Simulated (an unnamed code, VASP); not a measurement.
**PbO2: VASP beside the unnamed code**

Contents of POSCAR:

```
PbO2
1.0
    3.3690074052      0.0000000000      0.0000000000
   -1.6845037026      2.9176459984      0.0000000000
    0.0000000000      0.0000000000     28.7887581544
Pb O
1 2
Direct
    0.0000000000      0.0000000000      0.3126220295
    0.3333333333      0.6666666667      0.3487509885
    0.6666666667      0.3333333333      0.2764930704
```

File INCAR.step1:

```
ALGO     = Normal         # electronic algorithm
DIPOL    = 0.5 0.5 0.313
EDIFF    = 1E-5           # SCF threshold, eV
ENCUT    = 1100           # plane-wave cutoff, eV
GGA      = PE             # functional
GGA_COMPAT= False        
IDIPOL   = 3            
ISMEAR   = 0              # smearing method
LASPH    = True           # aspherical terms in the spheres
LCHARG   = False          # write CHGCAR
LDIPOL   = True         
LREAL    = False          # projectors in reciprocal space
LWAVE    = True           # write WAVECAR
NBANDS   = 20             # bands
NELM     = 120            # most SCF steps
NELMDL   = -8           
PREC     = Accurate       # precision mode
SIGMA    = 0.01           # smearing width, eV
```

File INCAR.step2:

```
ALGO     = Normal         # electronic algorithm
DIPOL    = 0.5 0.5 0.313
EDIFF    = 1E-6           # SCF threshold, eV
ENCUT    = 1100           # plane-wave cutoff, eV
GGA_COMPAT= False        
IDIPOL   = 3            
ISIF     = 2              # what is computed and relaxed
ISMEAR   = 0              # smearing method
ISTART   = 1            
LASPH    = True           # aspherical terms in the spheres
LCHARG   = False          # write CHGCAR
LDIPOL   = True         
LMIXTAU  = True         
LREAL    = False          # projectors in reciprocal space
LWAVE    = False          # write WAVECAR
METAGGA  = R2SCAN         # meta-GGA
NBANDS   = 20             # bands
NELM     = 120            # most SCF steps
PREC     = Accurate       # precision mode
SIGMA    = 0.01           # smearing width, eV
```

KPOINTS

```
k-points
0
Gamma
  12 12 1
```

Input for the unnamed code:

```yaml
crystal:
  lattice:
    - [3.3690074052, 0.0, 0.0]
    - [-1.6845037026, 2.9176459984, 0.0]
    - [0.0, 0.0, 28.7887581544]
  atoms:
    - { symbol: Pb, position: [0.0, 0.0, 0.3126220295] }
    - { symbol: O, position: [0.3333333333, 0.6666666667, 0.3487509885] }
    - { symbol: O, position: [0.6666666667, 0.3333333333, 0.2764930704] }
  periodic: [true, true, false]
kpoints:
  mp_grid: { grid: [12, 12, 1] }
  band_path:
    path:
      - [0.0, 0.0, 0.0]
      - [0.5, 0.0, 0.0]
      - [0.3333333333, 0.3333333333, 0.0]
      - [0.177083, 0.40625, 0.0]
    npoints: 1
hamiltonian:
  xc: r2scan
scf:
  occupations: { method: fixed }
  n_extra_bands: 4
output:
  forces: true
  stress: true
  eigenvalues: true
```

Alike in both runs: task single point; functional r2SCAN; k mesh 12 × 12 × 1; no spin polarisation.

```csv
,VASP,unnamed code
version,VASP 6.6.1,unnamed code
potentials or method,"VASP PAW PBE potentials, release 64 (Pb_d, O_h)","plane waves, PAW"
plane-wave cutoff (eV),1100,500
occupations,"gaussian, width 0.01 eV",fixed
valence electrons in the cell,26,26
```

VASP gave:

| Property | Result |
| --- | --- |
| gap on the k mesh at the Fermi level (eV) | 1.72 |
| rms of the force components (eV/Å) | 0.036 |

Task: Which values does the unnamed code return?

Result: gap on the k mesh at the Fermi level (eV): 1.73; rms of the force components (eV/Å): 0.000.

VASP's potentials were made for PBE, not for r2SCAN. Atom by atom the forces differ by 0.036 eV/Å (rms over components).

Neither program's run includes spin-orbit coupling.

Cost of the runs:

- unnamed code: 10 s of wall time on 2 threads of an Intel Xeon Platinum 8124M (Skylake/Cascade Lake), started by `dft run input.yaml --threads 2 --pin off --max-ram 2764MiB --backend cpu --events-out ev --progress --plain --runs-dir out`.

Each run was timed once on a host shared with other jobs, which can slow it. A time includes anything else that the run computed. The unnamed code was a development build. These times show the scale of the cost.
